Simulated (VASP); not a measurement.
Input of a VASP 6.6.1 run:

Contents of POSCAR:

```
CsCl
1.0
    4.1406758780      0.0000000000      0.0000000000
    0.0000000000      4.1406758780      0.0000000000
    0.0000000000      0.0000000000      4.1406758780
Cs Cl
1 1
Direct
    0.0000000000      0.0000000000      0.0000000000
    0.5000000000      0.5000000000      0.5000000000
```

INCAR.step1

```
SYSTEM = CsCl
ALGO = Normal
EDIFF = 1E-8
ENCUT = 500
GGA = PE
ISMEAR = 0
LASPH = .True.
LCHARG = .False.
LREAL = .False.
LWAVE = .True.
NELM = 60
PREC = Accurate
SIGMA = 0.01
```

File INCAR.step2:

```
SYSTEM = CsCl
ALGO = Exact
EDIFF = 1E-8
ENCUT = 500
GGA = PE
ISMEAR = 0
ISTART = 1
LASPH = .True.
LCHARG = .False.
LOPTICS = .True.
LREAL = .False.
LWAVE = .True.
NBANDS = 102
NELM = 1
PREC = Accurate
SIGMA = 0.01
```

Contents of INCAR.step3:

```
SYSTEM = CsCl
ALGO = EVGW0
EDIFF = 1E-8
ENCUT = 500
ENCUTGW = 150.0
GGA = PE
ISMEAR = 0
ISTART = 1
LASPH = .True.
LCHARG = .False.
LREAL = .False.
LWAVE = .False.
NBANDS = 102
NBANDSGW = 16
NELMGW = 1
NOMEGA = 48
PREC = Accurate
PRECFOCK = Fast
SIGMA = 0.01
```

File KPOINTS:

```
k-points
0
Gamma
  4 4 4
  0 0 0
```

Potentials or basis: VASP PAW PBE potentials, release 64 (Cs_sv_GW, Cl_GW).

The run is started by

```bash
$ cat potpaw_PBE.64/Cs_sv_GW/POTCAR potpaw_PBE.64/Cl_GW/POTCAR > POTCAR
$ cp INCAR.step1 INCAR
$ mpirun -np 1 vasp_std > vasp.out
$ cp INCAR.step2 INCAR
$ mpirun -np 1 vasp_std > vasp.out
$ cp INCAR.step3 INCAR
$ mpirun -np 1 vasp_std > vasp.out
```

(1) Estimate the quasiparticle gap.

(2) Predict the least direct quasiparticle gap.

(3) What does it give for the least direct gap of the starting levels on the mesh?

(4) Predict the band gap of the starting levels on the mesh.

## Answers

(1) 7.49 eV.

(2) 7.49 eV.

(3) 5.21 eV.

(4) 5.21 eV.

Caveat: the k points lie up to 0.38 Å⁻¹ apart; bands, screening cutoff and mesh are small and nothing is extrapolated, so the quasiparticle values aren't converged; spin-orbit coupling is left out, which moves the levels of the heavy elements.

Run time: the VASP run behind this (2 atoms in its input) took 3.4 min on one MPI rank of Intel Xeon 6975P-C (Granite Rapids). The host was shared with other jobs.
